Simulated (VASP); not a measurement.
Wanted: the native input for a VASP 6.6.1 run.

- Task: single point
- Functional: LDA
- Potentials or basis: VASP PAW LDA potentials, release 64 (Te, Pd, Se)
- Cutoff: 500 eV
- k mesh: 10 × 10 × 7
- Occupations: methfessel-paxton, width 0.1 eV
- Spin: no spin polarisation
- Dipole correction: no
- Further INCAR settings: ALGO = Normal; EDIFF = 1e-06; NBANDS = 18

The structure of TePdSe lies in POSCAR:

```
TePdSe
1.0
    3.9274420000      0.0000000000      0.0000000000
   -1.9637210000      3.4012650000      0.0000000000
    0.0000000000      0.0000000000      5.0288940000
Te Pd Se
1 1 1
Direct
    0.0000000000      0.0000000000      0.7305490000
    0.3333333333      0.6666666667      0.0089110000
    0.6666666667      0.3333333333      0.2605410000
```

One way to write it, as run:

INCAR

```
PREC = Accurate ; ENCUT = 500
EDIFF = 1E-6 ; ISMEAR = 1
SIGMA = 0.1 ; LREAL = False
LASPH = True ; NELM = 120
ALGO = Normal ; ISIF = 2
LWAVE = False ; LCHARG = False
NBANDS = 18 ; GGA_COMPAT = False
```

KPOINTS

```
Automatic mesh
0
Gamma
  10 10 7
```

Potentials or basis: VASP PAW LDA potentials, release 64 (Te, Pd, Se).

Command:

```console
$ cat potpaw_LDA.64/Te/POTCAR potpaw_LDA.64/Pd/POTCAR potpaw_LDA.64/Se/POTCAR > POTCAR
$ mpirun -np 1 vasp_std > vasp.out
```

It gave:

| Item | Value |
| --- | --- |
| Pressure | -5.1 GPa |
| Largest force | 0.215 eV/Å |
| Band gap on the k mesh | zero (bands 11 and 12 overlap by 1.34 eV) |

Caveat: the cell stands under tension; spin-orbit coupling is left out, which moves the levels of the heavy elements.

It took 100 s on 1 thread of Intel Xeon 8481C (shared host), peak memory 0.24 GiB.
